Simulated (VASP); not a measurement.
# Cs2Al2H15N8 (a cell with a defect) in VASP: further runs

Runs on Cs2Al2H15N8 (a cell with a defect). Level: PBEsol. Tasks: single point.

Program: VASP 6.6.1. These are calculated values, not measurements. Logs are shortened: lines on timing, memory, paths and dates and some standing lists are left out, and cuts for length are marked.

### 1 The cell of the first run

The cell holds a defect, 27 atoms: a = 7.581 Å, b = 7.581 Å, c = 5.315 Å, α = 90.00°, β = 90.00°, γ = 90.00°.

### 2 Single point, PBEsol

INCAR

```
SYSTEM = Cs2Al2H15N8
PREC = Accurate ; ENCUT = 520
EDIFF = 1E-6 ; ISMEAR = -1
SIGMA = 0.05 ; LREAL = .False.
LASPH = .True. ; NELM = 120
ALGO = Normal ; ISIF = 2
LWAVE = .False. ; LCHARG = .False.
GGA = PS ; NBANDS = 58
GGA_COMPAT = .False.
```

KPOINTS

```
regular mesh
0
Gamma
  1 1 2
  0 0 0
```

POSCAR

```
Cs2Al2H15N8
1.0
    7.5811370000      0.0000000000      0.0000000000
    0.0000000000      7.5811370000      0.0000000000
    0.0000000000      0.0000000000      5.3147110000
Cs Al H N
2 2 15 8
Direct
    0.0403237667      0.4856395551      0.7403789218
    0.4461995608     -0.0136523057      0.2359300440
    0.4978672724      0.4558023420      0.0182512276
    0.0343879816      0.0204586726      0.0579711672
    0.1682201496      0.0244158627      0.6748250281
    0.7322384492      1.0939783835      0.8988823663
    0.5981952311      0.6702820434      0.7219395373
    0.3156386700      0.5194207676      0.4250842614
    0.5531624082      0.6184164724      0.3556919652
    1.0285660317      0.1857373109      0.4790476848
   -0.0493593507      0.8380669021      0.3989304404
    0.3521899156      0.0985604138      0.8238265448
    0.7629330534      0.9011972742      0.7689035208
    0.4627406153      0.3127894932      0.6681266394
    0.3998740558      0.7799621613      0.7900523660
    0.1884018189      0.3836759578      0.2580761212
    0.7678795410      0.5613801729      0.3237052777
    0.8768077928      0.2553179028      0.2269361401
    0.1071079444      0.7223190928      0.2351774160
    0.2293719267      0.0172401580      0.8391048921
    0.8305878129      1.0108905828      0.8359438547
    0.5323080166      0.2555949061      0.8331026842
    0.4882117287      0.6778270858      0.8239582547
    0.3006541103      0.4512779547      0.2545575855
    0.6328602161      0.5198956304      0.3030456407
    1.0104684825      0.2122109124      0.2555360019
    0.0620751214      0.8414700856      0.2992072382
```

Potentials or basis: VASP PAW PBE potentials, release 64 (Cs_sv, Al, H, N).

Started as:

```sh
> cat potpaw_PBE.64/Cs_sv/POTCAR potpaw_PBE.64/Al/POTCAR potpaw_PBE.64/H/POTCAR potpaw_PBE.64/N/POTCAR > POTCAR
> mpirun -np 1 vasp_std > vasp.out
```

OUTCAR:

```text
SYSTEM = Cs2Al2H15N8
   PREC = Accurate
   ENCUT = 520
   EDIFF = 1E-6
   ISMEAR = -1
   LREAL = .False.
   LASPH = .True.
   NELM = 120
   ISIF = 2
   GGA = PS

 ion  position               nearest neighbor table
   1  0.040  0.486  0.740-
   2  0.446  0.986  0.236-
   3  0.498  0.456  0.018-  22 1.83  25 1.89  24 1.95  23 1.98
   4  0.034  0.020  0.058-  26 1.80  27 1.88  20 1.88  21 1.95
   5  0.168  0.024  0.675-  20 0.99
   6  0.732  0.094  0.899-  21 1.03
   7  0.598  0.670  0.722-  23 1.00
   8  0.316  0.519  0.425-  24 1.05
   9  0.553  0.618  0.356-  25 1.00
  10  0.029  0.186  0.479-  26 1.21
  11  0.951  0.838  0.399-  27 1.00
  12  0.352  0.099  0.824-  20 1.12
  13  0.763  0.901  0.769-  21 1.04
  14  0.463  0.313  0.668-  22 1.11
  15  0.400  0.780  0.790-  23 1.04
  16  0.188  0.384  0.258-  24 0.99
  17  0.768  0.561  0.324-  25 1.08
  18  0.877  0.255  0.227-  26 1.08
  19  0.107  0.722  0.235-  27 1.02
  20  0.229  0.017  0.839-   5 0.99  12 1.12   4 1.88
  21  0.831  0.011  0.836-   6 1.03  13 1.04   4 1.95
  22  0.532  0.256  0.833-  14 1.11   3 1.83
  23  0.488  0.678  0.824-   7 1.00  15 1.04   3 1.98
  24  0.301  0.451  0.255-  16 0.99   8 1.05   3 1.95
  25  0.633  0.520  0.303-   9 1.00  17 1.08   3 1.89
  26  0.010  0.212  0.256-  18 1.08  10 1.21   4 1.80
  27  0.062  0.841  0.299-  11 1.00  19 1.02   4 1.88

  LATTYP: Found a simple tetragonal cell.
 ALAT       =     7.5811370000
 C/A-ratio  =     0.7010440518

  Lattice vectors:

 A1 = (   7.5811370000,   0.0000000000,   0.0000000000)
 A2 = (   0.0000000000,   7.5811370000,   0.0000000000)
 A3 = (   0.0000000000,   0.0000000000,   5.3147110000)

Analysis of symmetry for initial positions (statically):
=====================================================================
 Subroutine PRICEL returns:
 Original cell was already a primitive cell.

 Routine SETGRP: Setting up the symmetry group for a
 simple tetragonal supercell.

 Subroutine GETGRP returns: Found  1 space group operations
 (whereof  1 operations were pure point group operations)
 out of a pool of 16 trial point group operations.

The static configuration has the point symmetry C_1 .

Analysis of symmetry for dynamics (positions and initial velocities):
=====================================================================
 Subroutine PRICEL returns:
 Original cell was already a primitive cell.

 Routine SETGRP: Setting up the symmetry group for a
 simple tetragonal supercell.

 Subroutine GETGRP returns: Found  1 space group operations
 (whereof  1 operations were pure point group operations)
 out of a pool of 16 trial point group operations.

The dynamic configuration has the point symmetry C_1 .

 Subroutine INISYM returns: Found  1 space group operations
 (whereof  1 operations are pure point group operations),
 and found     1 'primitive' translations

----------------------------------------------------------------------------------------

                                     Primitive cell

  volume of cell :     305.4558

  direct lattice vectors                    reciprocal lattice vectors
     7.581137000  0.000000000  0.000000000     0.131906335  0.000000000  0.000000000
     0.000000000  7.581137000  0.000000000     0.000000000  0.131906335  0.000000000
     0.000000000  0.000000000  5.314711000     0.000000000  0.000000000  0.188156985

  length of vectors
     7.581137000  7.581137000  5.314711000     0.131906335  0.131906335  0.188156985

  position of ions in fractional coordinates (direct lattice)
     0.040323767  0.485639555  0.740378922
     0.446199561  0.986347694  0.235930044
     0.497867272  0.455802342  0.018251228
     0.034387982  0.020458673  0.057971167
     0.168220150  0.024415863  0.674825028
     0.732238449  0.093978384  0.898882366
[... 19 lines left out ...]
     0.010468483  0.212210912  0.255536002
     0.062075121  0.841470086  0.299207238

  ion indices of the primitive-cell ions
   primitive index   ion index
                 1           1
                 2           2
                 3           3
                 4           4
                 5           5
                 6           6
[... 19 lines left out ...]
                26          26
                27          27

----------------------------------------------------------------------------------------

 KPOINTS: regular mesh

Automatic generation of k-mesh.
 Grid dimensions read from file:
 generate k-points for:    1    1    2

 Generating k-lattice:

  Cartesian coordinates                     Fractional coordinates (reciprocal lattice)
     0.131906335  0.000000000  0.000000000     1.000000000  0.000000000  0.000000000
     0.000000000  0.131906335  0.000000000     0.000000000  1.000000000  0.000000000
     0.000000000  0.000000000  0.094078493     0.000000000  0.000000000  0.500000000

  Length of vectors
     0.131906335  0.131906335  0.094078493

  Shift w.r.t. Gamma in fractional coordinates (k-lattice)
     0.000000000  0.000000000  0.000000000

 Subroutine IBZKPT returns following result:
 ===========================================

 Found      2 irreducible k-points:

 Following reciprocal coordinates:
            Coordinates               Weight
  0.000000  0.000000  0.000000      1.000000
  0.000000  0.000000  0.500000      1.000000
   k-points           NKPTS =      2   k-points in BZ     NKDIM =      2   number of bands    NBANDS=     58
   number of dos      NEDOS =    301   number of ions     NIONS =     27
   total plane-waves  NPLWV = 125440
   dimension x,y,z NGX =    56 NGY =   56 NGZ =   40
   dimension x,y,z NGXF=   112 NGYF=  112 NGZF=   80
   ions per type =               2   2  15   8
   NGX,Y,Z   is equivalent  to a cutoff of  12.28, 12.28, 12.51 a.u.
   NGXF,Y,Z  is equivalent  to a cutoff of  24.56, 24.56, 25.02 a.u.
 SYSTEM =  Cs2Al2H15N8
   PREC   = accura    normal or accurate (medium, high low for compatibility)
   ISTART =      0    job   : 0-new  1-cont  2-samecut
   ICHARG =      2    charge: 1-file 2-atom 10-const
   ISPIN  =      1    spin polarized calculation?
   LNONCOLLINEAR =      F non collinear calculations
   LSORBIT =      F    spin-orbit coupling
   LASPH  =      T    aspherical Exc in radial PAW
   ENCUT  =  520.0 eV  38.22 Ry    6.18 a.u.  14.10 14.10  9.88*2*pi/ulx,y,z
   NELM   =    120;   NELMIN=  2; NELMDL= -5     # of ELM steps
   EDIFF  = 0.1E-05   stopping-criterion for ELM
   LREAL  =      F    real-space projection
   EDIFFG = 0.1E-04   stopping-criterion for IOM
   NSW    =      0    number of steps for IOM
   IBRION =     -1    ionic relax: 0-MD 1-quasi-New 2-CG
   NFREE  =      0    steps in history (QN), initial steepest desc. (CG)
   ISIF   =      2    stress and relaxation
   ISYM   =      2    0-nonsym 1-usesym 2-fastsym
   POTIM  = 0.5000    time-step for ionic-motion
   TEBEG  =    0.0;   TEEND  =   0.0 temperature during run
   PSTRESS=    0.0 pullay stress
   NELECT =      79.0000    total number of electrons
   NUPDOWN=      -1.0000    fix difference up-down
   EMIN   =  10.00;   EMAX   =-10.00  energy-range for DOS
   EFERMI =   0.00;   METHOD = LEGACY
   ISMEAR =    -1;   SIGMA  =   0.05  broadening in eV -4-tet -1-fermi 0-gaus
   EFERMI_NEDOS =   21; number of points for ismear=-14 and -15
   IALGO  =     38    algorithm
   IMIX   =      4    mixing-type and parameters
     AMIX     =   0.40;   BMIX     =  1.00
     AMIX_MAG =   1.60;   BMIX_MAG =  1.00
  volume/ion in A,a.u.               =      11.31        76.35
  Fermi-wavevector in a.u.,A,eV,Ry     =   1.043040  1.971060 14.802227  1.087933
  Thomas-Fermi vector in A             =   2.177732
   LORBIT       =      0    0 simple, 1 ext, 2 COOP (PROOUT), +10 PAW based schemes
   GGA     = PS    functional components
   LHFCALC =     F    Hartree Fock is set to
   AEXX    =    0.0000 exact exchange contribution
   IVDW    =     0    specifies the selected vdW correction
   LEPSILON=     F    determine dielectric tensor
   LRPA    =     F    only Hartree local field effects (RPA)
 non-spin polarized calculation
  energy-cutoff  :      520.00
  volume of cell :      305.46
 maximum number of plane-waves:      8252
   NGX = 29   NGY = 29   NGZ = 19

 number of electron      78.9999988 magnetization

 Free energy of the ion-electron system (eV)
  ---------------------------------------------------
  ext. energy  EPLUGINS =         0.00000000
  ---------------------------------------------------
  free energy    TOTEN  =      -137.05079954 eV

  energy without entropy =     -136.99017326  energy(sigma->0) =     -137.02048640

 E-fermi :   0.6056     XC(G=0):  -8.4219

 val. band max:        0.5446258277   @ k =   0.0000   0.0000   0.5000
 cond. band min:       0.6609031288   @ k =   0.0000   0.0000   0.0000
 fundamental gap:      0.1162773010
 Fermi energy:         0.6055933706

 k-point     1 :       0.0000    0.0000    0.0000
  band No.  band energies     occupation
      1     -20.9156      2.00000
      2     -19.8369      2.00000
      3     -15.1460      2.00000
      4     -14.8516      2.00000
      5     -14.4575      2.00000
      6     -14.3582      2.00000
[... 43 lines left out ...]
     50       6.6991      0.00000
     51       6.7428      0.00000

 k-point     2 :       0.0000    0.0000    0.5000
  band No.  band energies     occupation
      1     -20.9067      2.00000
      2     -19.8223      2.00000
      3     -14.9926      2.00000
      4     -14.7477      2.00000
      5     -14.6438      2.00000
      6     -14.4062      2.00000
[... 43 lines left out ...]
     50       6.7462      0.00000
     51       6.9914      0.00000
 [bands above 51 left out]

------------------------ aborting loop because EDIFF is reached ----------------------------------------

  FORCE on cell =-STRESS in cart. coord.  units (eV):
  Direction    XX          YY          ZZ          XY          YZ          ZX
  --------------------------------------------------------------------------------------
  -------------------------------------------------------------------------------------
  Total       -1.1122723      1.2081994     -4.5751410      0.1629394      2.6342704     -1.9785199
  in kB       -5.8340934      6.3372501    -23.9975399      0.8546502     13.8172808    -10.3777370
  external PRESSURE =      -7.8314611 kB  Pullay stress =       0.0000000 kB

 VOLUME and BASIS-vectors are now :
 -----------------------------------------------------------------------------
  energy-cutoff  :      520.00
  volume of cell :      305.46
      direct lattice vectors                 reciprocal lattice vectors
     7.581137000  0.000000000  0.000000000     0.131906335  0.000000000  0.000000000
     0.000000000  7.581137000  0.000000000     0.000000000  0.131906335  0.000000000
     0.000000000  0.000000000  5.314711000     0.000000000  0.000000000  0.188156985

 POSITION                                       TOTAL-FORCE (eV/Angst)
 -----------------------------------------------------------------------------------
      0.30570      3.68170      3.93490        -0.165604      0.169164      0.283869
      3.38270      7.47764      1.25390         1.010962     -0.059027      1.204558
      3.77440      3.45550      0.09700        -0.881640      1.478347      1.265755
      0.26070      0.15510      0.30810        -0.514938     -1.440593     -0.959507
      1.27530      0.18510      3.58650        -0.593318     -0.212925     -1.894559
      5.55120      0.71246      4.77730        -0.288305      0.243786     -0.452335
[... 19 lines left out ...]
      0.07936      1.60880      1.35810        -1.437025      1.167539      3.673908
      0.47060      6.37930      1.59020         1.128303      0.430042     -1.264295
 -----------------------------------------------------------------------------------
    total drift:                                0.000339      0.000079     -0.000044

  FREE ENERGIE OF THE ION-ELECTRON SYSTEM (eV)
  ---------------------------------------------------
  free  energy   TOTEN  =      -137.0507995390 eV

  energy  without entropy=     -136.9901732591  energy(sigma->0) =     -137.02048640
```

Run time: 3.3 min. Hardware: 1 thread of Intel Xeon 8259CL, shared host; peak memory 0.33 GiB.

What came out:

```yaml
Free_energy: -137.0508 eV
Pressure: -0.8 GPa
Largest_force: 4.391 eV/Å
Band_gap_on_the_k_mesh: zero (an odd number of electrons rules out a gap without spin polarisation)
```

Forces in eV/Å, atoms in the order of the input:
```
Cs  -0.166  0.169  0.284
Cs   1.011 -0.059  1.205
Al  -0.882  1.478  1.266
Al  -0.515 -1.441 -0.960
H   -0.593 -0.213 -1.895
H   -0.288  0.244 -0.452
H    0.636  0.543 -1.128
H    0.372 -0.432 -0.891
H   -0.245  0.921  0.784
H   -1.005  0.204 -4.270
H   -0.865 -0.424  0.753
H   -1.400 -0.504  0.061
H    0.498  0.462  0.283
H    1.313 -1.018  1.050
H    0.400 -0.178 -0.036
H   -1.418 -1.210 -0.225
H   -1.801 -0.330 -0.409
H    1.318 -0.357  0.852
H   -0.173 -0.344  0.314
N    1.336  0.810  0.872
N    0.842 -0.319  0.789
N   -1.496  0.932 -1.419
N   -1.150 -1.545  1.449
N    1.679  1.589 -0.109
N    2.901 -0.575 -0.578
N   -1.437  1.168  3.674
N    1.128  0.430 -1.264
```

Caveat: the k points lie up to 0.83 Å⁻¹ apart, too coarse for converged energies and pressures of a metal; the atoms stand as in a frame of molecular dynamics; the PAW data sets were made with another functional, which shifts forces and pressure a little; spin-orbit coupling is left out, which moves the levels of the heavy elements; an odd number of electrons without spin polarisation forces a metal; a magnetic or distorted state may lie lower.

(Continued in part 2 of 2.)

The gap in the log of VASP goes by the Fermi energy; the results here count the filled bands.